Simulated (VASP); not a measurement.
# YbGe (Fm-3m) in VASP: single point with r2SCAN

Aim: the single point of YbGe with r2SCAN.

Program: VASP 6.6.1. These are calculated values, not measurements. Logs are shortened: lines on timing, memory, paths and dates and some standing lists are left out, and cuts for length are marked.

**1. The cell of the first run**

The structure is cubic, space group Fm-3m (No. 225). Conventional cell: a = 5.725 Å, b = 5.725 Å, c = 5.725 Å, α = 90.00°, β = 90.00°, γ = 90.00°. Within 3.8 Å of Yb (site symmetry m-3m) lie 6 Ge at 2.86 Å. Within 3.8 Å of Ge (site symmetry m-3m) lie 6 Yb at 2.86 Å.

**2. Single point, r2SCAN**

Input file POSCAR:

```
YbGe
1.0
    0.0000000000      2.8622780000      2.8622780000
    2.8622780000      0.0000000000      2.8622780000
    2.8622780000      2.8622780000      0.0000000000
Yb Ge
1 1
Direct
    0.0000000000      0.0000000000      0.0000000000
    0.5000000000      0.5000000000      0.5000000000
```

Input file INCAR.step1:

```
ALGO     = Normal         # electronic algorithm
EDIFF    = 1E-5           # SCF threshold, eV
ENCUT    = 800            # plane-wave cutoff, eV
GGA      = PE             # functional
GGA_COMPAT= F            
ISMEAR   = -1             # smearing method
LASPH    = T              # aspherical terms in the spheres
LCHARG   = F              # write CHGCAR
LMAXMIX  = 6              # l up to which the mixer works
LREAL    = F              # projectors in reciprocal space
LWAVE    = T              # write WAVECAR
NBANDS   = 26             # bands
NELM     = 200            # most SCF steps
PREC     = Accurate       # precision mode
SIGMA    = 0.0196         # smearing width, eV
```

Input file INCAR.step2:

```
ALGO     = Normal         # electronic algorithm
EDIFF    = 1E-6           # SCF threshold, eV
ENCUT    = 800            # plane-wave cutoff, eV
GGA_COMPAT= F            
ISIF     = 2              # what is computed and relaxed
ISMEAR   = -1             # smearing method
ISTART   = 1            
LASPH    = T              # aspherical terms in the spheres
LCHARG   = F              # write CHGCAR
LMAXMIX  = 6              # l up to which the mixer works
LMIXTAU  = T            
LREAL    = F              # projectors in reciprocal space
LWAVE    = F              # write WAVECAR
METAGGA  = R2SCAN         # meta-GGA
NBANDS   = 26             # bands
NELM     = 200            # most SCF steps
PREC     = Accurate       # precision mode
SIGMA    = 0.0196         # smearing width, eV
```

Input file KPOINTS:

```
k-points
0
Gamma
  7 7 7
```

Potentials or basis: VASP PAW PBE potentials, release 64 (Yb, Ge_d).

On the command line:

```
$ cat potpaw_PBE.64/Yb/POTCAR potpaw_PBE.64/Ge_d/POTCAR > POTCAR
$ cp INCAR.step1 INCAR
$ mpirun -np 1 vasp_std > vasp.out
$ cp INCAR.step2 INCAR
$ mpirun -np 1 vasp_std > vasp.out
```

OUTCAR:

```text
EDIFF = 1E-6
   ENCUT = 800
   ISIF = 2
   ISMEAR = -1
   ISTART = 1
   LASPH = T
   LREAL = F
   METAGGA = R2SCAN
   NELM = 200
   PREC = Accurate

 ion  position               nearest neighbor table
   1  0.000  0.000  0.000-   2 2.86   2 2.86   2 2.86   2 2.86   2 2.86   2 2.86
   2  0.500  0.500  0.500-   1 2.86   1 2.86   1 2.86   1 2.86   1 2.86   1 2.86

  LATTYP: Found a face centered cubic cell.
 ALAT       =     5.7245560000

  Lattice vectors:

 A1 = (   0.0000000000,   2.8622780000,   2.8622780000)
 A2 = (   2.8622780000,   0.0000000000,   2.8622780000)
 A3 = (   2.8622780000,   2.8622780000,   0.0000000000)

Analysis of symmetry for initial positions (statically):
=====================================================================
 Subroutine PRICEL returns:
 Original cell was already a primitive cell.

 Routine SETGRP: Setting up the symmetry group for a
 face centered cubic supercell.

 Subroutine GETGRP returns: Found 48 space group operations
 (whereof 48 operations were pure point group operations)
 out of a pool of 48 trial point group operations.

The static configuration has the point symmetry O_h .

Analysis of symmetry for dynamics (positions and initial velocities):
=====================================================================
 Subroutine PRICEL returns:
 Original cell was already a primitive cell.

 Routine SETGRP: Setting up the symmetry group for a
 face centered cubic supercell.

 Subroutine GETGRP returns: Found 48 space group operations
 (whereof 48 operations were pure point group operations)
 out of a pool of 48 trial point group operations.

The dynamic configuration has the point symmetry O_h .

 Subroutine INISYM returns: Found 48 space group operations
 (whereof 48 operations are pure point group operations),
 and found     1 'primitive' translations

----------------------------------------------------------------------------------------

                                     Primitive cell

  volume of cell :      46.8992

  direct lattice vectors                    reciprocal lattice vectors
     0.000000000  2.862278000  2.862278000    -0.174686037  0.174686037  0.174686037
     2.862278000  0.000000000  2.862278000     0.174686037 -0.174686037  0.174686037
     2.862278000  2.862278000  0.000000000     0.174686037  0.174686037 -0.174686037

  length of vectors
     4.047872367  4.047872367  4.047872367     0.302565091  0.302565091  0.302565091

  position of ions in fractional coordinates (direct lattice)
     0.000000000  0.000000000  0.000000000
     0.500000000  0.500000000  0.500000000

  ion indices of the primitive-cell ions
   primitive index   ion index
                 1           1
                 2           2

----------------------------------------------------------------------------------------

 KPOINTS: k-points

Automatic generation of k-mesh.
 Grid dimensions read from file:
 generate k-points for:    7    7    7

 Generating k-lattice:

  Cartesian coordinates                     Fractional coordinates (reciprocal lattice)
    -0.024955148  0.024955148  0.024955148     0.142857143  0.000000000  0.000000000
     0.024955148 -0.024955148  0.024955148     0.000000000  0.142857143  0.000000000
     0.024955148  0.024955148 -0.024955148     0.000000000  0.000000000  0.142857143

  Length of vectors
     0.043223584  0.043223584  0.043223584

  Shift w.r.t. Gamma in fractional coordinates (k-lattice)
     0.000000000  0.000000000  0.000000000

 Subroutine IBZKPT returns following result:
 ===========================================

 Found     20 irreducible k-points:

 Following reciprocal coordinates:
            Coordinates               Weight
  0.000000  0.000000  0.000000      1.000000
  0.142857  0.000000  0.000000      8.000000
  0.285714  0.000000  0.000000      8.000000
  0.428571  0.000000  0.000000      8.000000
  0.142857  0.142857  0.000000      6.000000
  0.285714  0.142857  0.000000     24.000000
[... 12 lines left out ...]
 -0.428571  0.428571  0.142857     24.000000
 -0.285714  0.428571  0.142857     24.000000
   k-points           NKPTS =     20   k-points in BZ     NKDIM =     20   number of bands    NBANDS=     26
   number of dos      NEDOS =    301   number of ions     NIONS =      2
   total plane-waves  NPLWV =  64000
   dimension x,y,z NGX =    40 NGY =   40 NGZ =   40
   dimension x,y,z NGXF=    80 NGYF=   80 NGZF=   80
   ions per type =               1   1
   NGX,Y,Z   is equivalent  to a cutoff of  16.43, 16.43, 16.43 a.u.
   NGXF,Y,Z  is equivalent  to a cutoff of  32.86, 32.86, 32.86 a.u.
 SYSTEM =  unknown system
   PREC   = accura    normal or accurate (medium, high low for compatibility)
   ISTART =      1    job   : 0-new  1-cont  2-samecut
   ICHARG =      0    charge: 1-file 2-atom 10-const
   ISPIN  =      1    spin polarized calculation?
   LNONCOLLINEAR =      F non collinear calculations
   LSORBIT =      F    spin-orbit coupling
   LASPH  =      T    aspherical Exc in radial PAW
   ENCUT  =  800.0 eV  58.80 Ry    7.67 a.u.   9.34  9.34  9.34*2*pi/ulx,y,z
   NELM   =    200;   NELMIN=  2; NELMDL=  0     # of ELM steps
   EDIFF  = 0.1E-05   stopping-criterion for ELM
   LREAL  =      F    real-space projection
   EDIFFG = 0.1E-04   stopping-criterion for IOM
   NSW    =      0    number of steps for IOM
   IBRION =     -1    ionic relax: 0-MD 1-quasi-New 2-CG
   NFREE  =      0    steps in history (QN), initial steepest desc. (CG)
   ISIF   =      2    stress and relaxation
   ISYM   =      2    0-nonsym 1-usesym 2-fastsym
   POTIM  = 0.5000    time-step for ionic-motion
   TEBEG  =    0.0;   TEEND  =   0.0 temperature during run
   PSTRESS=    0.0 pullay stress
   NELECT =      38.0000    total number of electrons
   NUPDOWN=      -1.0000    fix difference up-down
   EMIN   =  10.00;   EMAX   =-10.00  energy-range for DOS
   EFERMI =   0.00;   METHOD = LEGACY
   ISMEAR =    -1;   SIGMA  =   0.02  broadening in eV -4-tet -1-fermi 0-gaus
   EFERMI_NEDOS =   21; number of points for ismear=-14 and -15
   IALGO  =     38    algorithm
   IMIX   =      4    mixing-type and parameters
     AMIX     =   0.40;   BMIX     =  1.00
     AMIX_MAG =   1.60;   BMIX_MAG =  1.00
  volume/ion in A,a.u.               =      23.45       158.25
  Fermi-wavevector in a.u.,A,eV,Ry     =   1.526210  2.884118 31.692270  2.329316
  Thomas-Fermi vector in A             =   2.634274
   LORBIT       =      0    0 simple, 1 ext, 2 COOP (PROOUT), +10 PAW based schemes
   METAGGA = R2SCAN    functional components
   LHFCALC =     F    Hartree Fock is set to
   AEXX    =    0.0000 exact exchange contribution
   IVDW    =     0    specifies the selected vdW correction
   LEPSILON=     F    determine dielectric tensor
   LRPA    =     F    only Hartree local field effects (RPA)
 non-spin polarized calculation
  energy-cutoff  :      800.00
  volume of cell :       46.90
 maximum number of plane-waves:      2430
 NGX is ok and might be reduce to    40

 number of electron      38.0000004 magnetization

 Free energy of the ion-electron system (eV)
  ---------------------------------------------------
  ext. energy  EPLUGINS =         0.00000000
  ---------------------------------------------------
  free energy    TOTEN  =       -50.25310664 eV

  energy without entropy =      -50.24304818  energy(sigma->0) =      -50.24807741

 E-fermi :   2.9376     XC(G=0): -11.6422

 val. band max:        2.9355247216   @ k =  -0.1429   0.1429   0.0000
 cond. band min:       2.9598100226   @ k =  -0.2857   0.1429   0.0000
 fundamental gap:      0.0242853011
 Fermi energy:         2.9375635089

 k-point     1 :       0.0000    0.0000    0.0000
  band No.  band energies     occupation
      1     -49.8263      2.00000
      2     -21.3703      2.00000
      3     -21.3703      2.00000
      4     -21.3703      2.00000
      5     -21.1409      2.00000
      6     -21.1409      2.00000
[... 18 lines left out ...]
     25       7.1489      0.00000
     26       9.5346      0.00000

 k-point     2 :       0.1429    0.0000    0.0000
  band No.  band energies     occupation
      1     -49.8253      2.00000
      2     -21.4270      2.00000
      3     -21.4270      2.00000
      4     -21.4115      2.00000
      5     -21.1135      2.00000
      6     -21.1135      2.00000
[... 18 lines left out ...]
     25       8.7221      0.00000
     26      10.9473      0.00000

 k-point     3 :       0.2857    0.0000    0.0000
  band No.  band energies     occupation
      1     -49.8231      2.00000
      2     -21.5130      2.00000
      3     -21.5130      2.00000
      4     -21.4982      2.00000
      5     -21.1108      2.00000
      6     -21.1108      2.00000
[... 18 lines left out ...]
     25      11.0664      0.00000
     26      11.8416      0.00000

 k-point     4 :       0.4286    0.0000    0.0000
  band No.  band energies     occupation
      1     -49.8213      2.00000
      2     -21.5655      2.00000
      3     -21.5655      2.00000
      4     -21.5640      2.00000
      5     -21.1089      2.00000
      6     -21.1089      2.00000
[... 18 lines left out ...]
     25      12.1444      0.00000
     26      12.1444      0.00000

 k-point     5 :       0.1429    0.1429    0.0000
  band No.  band energies     occupation
      1     -49.8250      2.00000
      2     -21.4927      2.00000
      3     -21.3870      2.00000
      4     -21.3870      2.00000
      5     -21.1402      2.00000
      6     -21.1138      2.00000
[... 18 lines left out ...]
     25       8.5591      0.00000
     26      11.9685      0.00000

 k-point     6 :       0.2857    0.1429    0.0000
  band No.  band energies     occupation
      1     -49.8232      2.00000
      2     -21.5547      2.00000
      3     -21.4471      2.00000
      4     -21.4383      2.00000
      5     -21.1149      2.00000
      6     -21.1125      2.00000
[... 311 lines left out ...]
 k-point    17 :       0.4286    0.2857    0.1429
  band No.  band energies     occupation
      1     -49.8215      2.00000
      2     -21.5762      2.00000
      3     -21.5118      2.00000
      4     -21.4339      2.00000
      5     -21.1147      2.00000
      6     -21.1110      2.00000
[... 18 lines left out ...]
     25      10.9245      0.00000
     26      12.3781      0.00000

 k-point    18 :      -0.4286    0.2857    0.1429
  band No.  band energies     occupation
      1     -49.8202      2.00000
      2     -21.5579      2.00000
      3     -21.5513      2.00000
      4     -21.4892      2.00000
      5     -21.1119      2.00000
      6     -21.1079      2.00000
[... 18 lines left out ...]
     25      11.0682      0.00000
     26      12.2249      0.00000

 k-point    19 :      -0.4286    0.4286    0.1429
  band No.  band energies     occupation
      1     -49.8197      2.00000
      2     -21.5271      2.00000
      3     -21.5163      2.00000
      4     -21.4502      2.00000
      5     -21.1240      2.00000
      6     -21.1098      2.00000
[... 18 lines left out ...]
     25      10.4622      0.00000
     26      11.9994      0.00000

 k-point    20 :      -0.2857    0.4286    0.1429
  band No.  band energies     occupation
      1     -49.8195      2.00000
      2     -21.5555      2.00000
      3     -21.4968      2.00000
      4     -21.4891      2.00000
      5     -21.1249      2.00000
      6     -21.1060      2.00000
[... 18 lines left out ...]
     25      10.7217      0.00000
     26      13.3448      0.00000

------------------------ aborting loop because EDIFF is reached ----------------------------------------

  FORCE on cell =-STRESS in cart. coord.  units (eV):
  Direction    XX          YY          ZZ          XY          YZ          ZX
  --------------------------------------------------------------------------------------
  -------------------------------------------------------------------------------------
  Total        1.0630930      1.0630930      1.0630930     -0.0000000      0.0000000      0.0000000
  in kB       36.3175391     36.3175391     36.3175391     -0.0000000      0.0000000      0.0000000
  external PRESSURE =      36.3175391 kB  Pullay stress =       0.0000000 kB

 VOLUME and BASIS-vectors are now :
 -----------------------------------------------------------------------------
  energy-cutoff  :      800.00
  volume of cell :       46.90
      direct lattice vectors                 reciprocal lattice vectors
     0.000000000  2.862278000  2.862278000    -0.174686037  0.174686037  0.174686037
     2.862278000  0.000000000  2.862278000     0.174686037 -0.174686037  0.174686037
     2.862278000  2.862278000  0.000000000     0.174686037  0.174686037 -0.174686037

 POSITION                                       TOTAL-FORCE (eV/Angst)
 -----------------------------------------------------------------------------------
      0.00000      0.00000      0.00000        -0.000000     -0.000000     -0.000000
      2.86228      2.86228      2.86228         0.000000      0.000000      0.000000
 -----------------------------------------------------------------------------------
    total drift:                                0.000000     -0.000000     -0.000000

  FREE ENERGIE OF THE ION-ELECTRON SYSTEM (eV)
  ---------------------------------------------------
  free  energy   TOTEN  =       -50.2531066434 eV

  energy  without entropy=      -50.2430481802  energy(sigma->0) =      -50.24807741
```

Wall time 5.8 min (1 thread of Intel Xeon (Emerald Rapids), shared host); peak memory 0.3 GiB.

Results:

- Free energy: -50.2531 eV
- Pressure: 3.6 GPa
- Band gap on the k mesh: zero (bands 19 and 20 overlap by 3.15 eV)

Caveat: the cell stands under pressure; the PAW data sets were made with another functional, which shifts forces and pressure a little; spin-orbit coupling is left out, which moves the levels of the heavy elements. Spin polarisation is off, so any magnetic state and its effect on volume and gap are missing.

The gap in the log of VASP goes by the Fermi energy; the results here count the filled bands.